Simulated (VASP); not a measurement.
# ZrB2 (P6/mmm) in VASP: notebook, part 2 of 2

VASP 6.6.1. The steps go on from the part before.

### 3 Electric field gradients, LDA (zz strain of -3 %)

File INCAR:

```
PREC = Accurate
ENCUT = 420
EDIFF = 1E-8
ISMEAR = -1
SIGMA = 0.05
LREAL = False
LASPH = True
NELM = 120
ALGO = Normal
ISIF = 2
LWAVE = False
LCHARG = False
LEFG = True
NBANDS = 16
GGA_COMPAT = False
```

File KPOINTS:

```
regular mesh
0
Gamma
  12 12 9
```

File POSCAR:

```
ZrB2
1.0
    3.1649998255      0.0000000000      0.0000000000
   -1.5824999128      2.7409702519      0.0000000000
    0.0000000000      0.0000000000      3.4144000000
Zr B
1 2
Direct
    0.0000000000      0.0000000000      0.0000000000
    0.3333333333      0.6666666667      0.5000000000
    0.6666666667      0.3333333333      0.5000000000
```

Potentials or basis: VASP PAW LDA potentials, release 64 (Zr_sv, B).

Run with:

```sh
cat potpaw_LDA.64/Zr_sv/POTCAR potpaw_LDA.64/B/POTCAR > POTCAR
mpirun -np 1 vasp_std > vasp.out
```

OUTCAR:

```text
PREC = Accurate
   ENCUT = 420
   EDIFF = 1E-8
   ISMEAR = -1
   LREAL = False
   LASPH = True
   NELM = 120
   ISIF = 2

 ion  position               nearest neighbor table
   1  0.000  0.000  0.000-   2 2.50   3 2.50   2 2.50   3 2.50   3 2.50   3 2.50   2 2.50   2 2.50
                             3 2.50   3 2.50   2 2.50   2 2.50
   2  0.333  0.667  0.500-   3 1.83   3 1.83   3 1.83   1 2.50   1 2.50   1 2.50   1 2.50   1 2.50
                             1 2.50
   3  0.667  0.333  0.500-   2 1.83   2 1.83   2 1.83   1 2.50   1 2.50   1 2.50   1 2.50   1 2.50
                             1 2.50

  LATTYP: Found a hexagonal cell.
 ALAT       =     3.1649998255
 C/A-ratio  =     1.0787994276

  Lattice vectors:

 A1 = (   3.1649998255,   0.0000000000,   0.0000000000)
 A2 = (  -1.5824999128,   2.7409702519,   0.0000000000)
 A3 = (   0.0000000000,   0.0000000000,   3.4144000000)

Analysis of symmetry for initial positions (statically):
=====================================================================
 Subroutine PRICEL returns:
 Original cell was already a primitive cell.

 Routine SETGRP: Setting up the symmetry group for a
 hexagonal supercell.

 Subroutine GETGRP returns: Found 24 space group operations
 (whereof 24 operations were pure point group operations)
 out of a pool of 24 trial point group operations.

The static configuration has the point symmetry D_6h.

Analysis of symmetry for dynamics (positions and initial velocities):
=====================================================================
 Subroutine PRICEL returns:
 Original cell was already a primitive cell.

 Routine SETGRP: Setting up the symmetry group for a
 hexagonal supercell.
[... 166 lines left out ...]
      3     -15.0845      2.00000
      4     -15.0845      2.00000
      5      -1.7947      2.00000
      6       7.9622      2.00000
[... 433 lines left out ...]
      3     -15.5391      2.00000
      4     -15.2514      2.00000
      5       0.2996      2.00000
      6       4.3507      2.00000
[... 8 lines left out ...]
     15      18.9088      0.00000
     16      21.7361      0.00000

 [... further k-points ...]
[... 5 lines left out ...]
  --------------------------------------------------------------------------------------
  -------------------------------------------------------------------------------------
  Total       -0.6173319     -0.6173319      1.5290260      0.0000000     -0.0000000      0.0000000
  in kB      -33.3915755    -33.3915755     82.7052445      0.0000000     -0.0000000      0.0000000
  external PRESSURE =       5.3073645 kB  Pullay stress =       0.0000000 kB

 VOLUME and BASIS-vectors are now :
 -----------------------------------------------------------------------------
  energy-cutoff  :      420.00
  volume of cell :       29.62
      direct lattice vectors                 reciprocal lattice vectors
     3.164999825  0.000000000  0.000000000     0.315955784  0.182417157  0.000000000
    -1.582499913  2.740970252  0.000000000     0.000000000  0.364834313  0.000000000
     0.000000000  0.000000000  3.414400000     0.000000000  0.000000000  0.292877226

 POSITION                                       TOTAL-FORCE (eV/Angst)
 -----------------------------------------------------------------------------------
      0.00000      0.00000      0.00000         0.000000     -0.000000      0.000000
     -0.00000      1.82731      1.70720        -0.000000      0.000000      0.000000
      1.58250      0.91366      1.70720         0.000000     -0.000000     -0.000000
 -----------------------------------------------------------------------------------
    total drift:                               -0.000000      0.000000      0.000000

  FREE ENERGIE OF THE ION-ELECTRON SYSTEM (eV)
  ---------------------------------------------------
  free  energy   TOTEN  =       -27.4607621135 eV

  energy  without entropy=      -27.4584482646  energy(sigma->0) =      -27.45960519

 Electric field gradients (V/A^2)
---------------------------------------------------------------------
 ion       V_xx      V_yy      V_zz      V_xy      V_xz      V_yz
---------------------------------------------------------------------
   1     -20.160   -20.160    40.320    -0.000    -0.000     0.000
   2      -0.084    -0.084     0.169    -0.000     0.000    -0.000
   3      -0.084    -0.084     0.169    -0.000     0.000     0.000
---------------------------------------------------------------------

 Electric field gradients after diagonalization (V/A^2)
 (convention: |V_zz| > |V_xx| > |V_yy|)
----------------------------------------------------------------------
 ion       V_xx      V_yy      V_zz     asymmetry (V_yy - V_xx)/ V_zz
----------------------------------------------------------------------
   1     -20.160   -20.160    40.320       0.000
   2      -0.084    -0.084     0.169       0.000
   3      -0.084    -0.084     0.169       0.000
----------------------------------------------------------------------

           NMR quadrupolar parameters

 Cq : quadrupolar parameter    Cq=e*Q*V_zz/h
 eta: asymmetry parameters     (V_yy - V_xx)/ V_zz
 Q  : nuclear electric quadrupole moment in mb (millibarn)
----------------------------------------------------------------------
 ion       Cq(MHz)       eta       Q (mb)
----------------------------------------------------------------------
   1       0.097       0.000       1.000
   2       0.000       0.000       1.000
   3       0.000       0.000       1.000
----------------------------------------------------------------------
```

OSZICAR:

```text
N       E                     dE             d eps       ncg     rms          rms(c)
DAV:   1     0.840498679235E+02    0.84050E+02   -0.85850E+03  3048   0.959E+02
DAV:   2    -0.269409561951E+02   -0.11099E+03   -0.10700E+03  3968   0.267E+02
DAV:   3    -0.301108507032E+02   -0.31699E+01   -0.31595E+01  4488   0.395E+01
DAV:   4    -0.301642805596E+02   -0.53430E-01   -0.53425E-01  3808   0.463E+00
DAV:   5    -0.301654361221E+02   -0.11556E-02   -0.11556E-02  4520   0.461E-01    0.239E+01
DAV:   6    -0.275243641678E+02    0.26411E+01   -0.56801E+00  3888   0.163E+01    0.965E+00
DAV:   7    -0.274647158344E+02    0.59648E-01   -0.66176E-01  4256   0.501E+00    0.349E+00
DAV:   8    -0.274665176384E+02   -0.18018E-02   -0.11688E-01  3672   0.281E+00    0.407E-01
DAV:   9    -0.274610729061E+02    0.54447E-02   -0.24407E-02  3760   0.122E+00    0.182E-01
DAV:  10    -0.274607634603E+02    0.30945E-03   -0.14141E-03  3576   0.335E-01    0.450E-02
DAV:  11    -0.274607631021E+02    0.35816E-06   -0.74523E-05  4376   0.756E-02    0.118E-02
DAV:  12    -0.274607624061E+02    0.69604E-06   -0.43349E-06  3408   0.190E-02    0.631E-03
DAV:  13    -0.274607621129E+02    0.29315E-06   -0.64257E-07  5024   0.663E-03    0.141E-03
DAV:  14    -0.274607621135E+02   -0.59845E-09   -0.21585E-08  3144   0.134E-03
   1 F= -.27460762E+02 E0= -.27459605E+02  d E =-.231385E-02
```

stdout:

```text
POSCAR found type information on POSCAR ZrB
 POSCAR found :  2 types and       3 ions
 scaLAPACK will be used
 LDA part: xc-table for (Slater(with rela. corr.)+CA(PZ))
 , standard interpolation
 POSCAR, INCAR and KPOINTS ok, starting setup
 FFT: planning ... GRIDC
 FFT: planning ... GRID_SOFT
 FFT: planning ... GRID
 WAVECAR not read
 entering main loop
ion   1

ion   2

ion   3
```

Run time: 34 s. Hardware: 1 thread of Intel Xeon 8481C, shared host; peak memory 0.15 GiB.

What came out:

* Free energy: -27.4608 eV
* Pressure: 0.5 GPa
* Band gap on the k mesh: zero (bands 9 and 10 overlap by 0.92 eV)
* Largest electric field gradient by atom: Zr +40.3; B +0.2 V/Å²

Stress tensor (GPa, compression positive):
```
-3.34  0.00  0.00
 0.00 -3.34  0.00
 0.00  0.00  8.27
```

Levels at points of the mesh, in eV from the Fermi level:
```
           k point  band 5  band 6  band 7  band 8  band 9  band 10  band 11  band 12  band 13  band 14
(0.00, 0.00, 0.00)  -12.75   -2.99   -2.99   -2.66   -2.07     3.47     3.47     4.54     4.54     4.72
(0.50, 0.00, 0.00)   -9.12   -8.41   -3.86   -3.19   -2.88     2.36     2.38     4.84     5.14     6.83
```

Electric field gradients, principal values (V/Å²):
| atom | least | middle | greatest (by size) |
| --- | --- | --- | --- |
| 1 Zr | -20.160 | -20.160 | 40.320 |
| 2 B | -0.084 | -0.084 | 0.169 |
| 3 B | -0.084 | -0.084 | 0.169 |

Caveat: the cell differs from its parent crystal (zz strain of -3 %); the stress differs along the axes, from -3 to 8 GPa; without QUAD_EFG the Cq values of the log hold for a quadrupole moment of 1 mb, not for the nuclei.
